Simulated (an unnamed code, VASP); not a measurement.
## Two plane-wave programs on Sn

File INCAR:

```
PREC = Accurate
ENCUT = 520
EDIFF = 1E-6
ISMEAR = -1
SIGMA = 0.03
LREAL = False
LASPH = True
NELM = 100
ALGO = Normal
ISIF = 2
LWAVE = False
LCHARG = False
NBANDS = 21
```

The input KPOINTS:

```
Automatic mesh
0
Gamma
  9 9 9
```

POSCAR

```
Sn
1.0
    0.0000000000      3.2380799619      3.2380799619
    3.2380799619      0.0000000000      3.2380799619
    3.2380799619      3.2380799619      0.0000000000
Sn
2
Direct
    0.5000000000      0.5000000000      0.5000000000
    0.7500000000      0.7500000000      0.7500000000
```

Input for the unnamed code:

```yaml
crystal:
  lattice:
    - [0.0, 3.2380799619, 3.2380799619]
    - [3.2380799619, 0.0, 3.2380799619]
    - [3.2380799619, 3.2380799619, 0.0]
  atoms:
    - { symbol: Sn, position: [0.5, 0.5, 0.5] }
    - { symbol: Sn, position: [0.75, 0.75, 0.75] }
hamiltonian:
  xc: lda
  pseudopotentials:
    kind: paw
    paw:
      Sn: "pseudopotentials/Sn.paw"
basis:
  ecutwfc: 420
  fft_grid_basis: typed
kpoints:
  mp_grid: { grid: [9, 9, 9], shift: [0, 0, 0] }
magnetization:
  spin_polarized: false
scf:
  occupations: { method: fermi_dirac, width: 0.03 }
  lower_state_search: "off"
output:
  stress: true
```

Alike in both runs: task single point; functional LDA; k mesh 9 × 9 × 9; occupations fermi-dirac, width 0.03 eV; no spin polarisation.

|  | VASP | unnamed code |
| --- | --- | --- |
| version | VASP 6.6.1 | unnamed code |
| potentials or method | VASP PAW LDA potentials, release 64 (Sn_d), cutoff 520 eV | plane waves (420 eV) with PAW, scalar-relativistic |
| valence electrons in the cell | 28 | 28 |

|  | VASP | unnamed code | unnamed code less VASP |
| --- | --- | --- | --- |
| pressure (GPa) | 0.0 | -0.1 | -0.01 |

LDA's correlation is that of Perdew and Zunger in VASP and of Perdew and Wang (1992) in the unnamed code.

Run times:

|  | unnamed code | VASP |
| --- | --- | --- |
| wall time | 0.62 s | not given |
| run on | 2 threads | 1 core |
| processor | Intel Xeon 6975P-C (Granite Rapids) | Intel Xeon 8259CL |
| launch command | `dft run input.yaml --threads 2 --pin off --max-ram 5120MiB --backend cpu --events-out ev --progress --plain --runs-dir out` | `mpirun -np 1 vasp_std > vasp.out` |

Each run was timed once on a host shared with other jobs, which can slow it. A run may also have computed things that aren't shown. The unnamed code was a development build. These times show the scale of the cost.
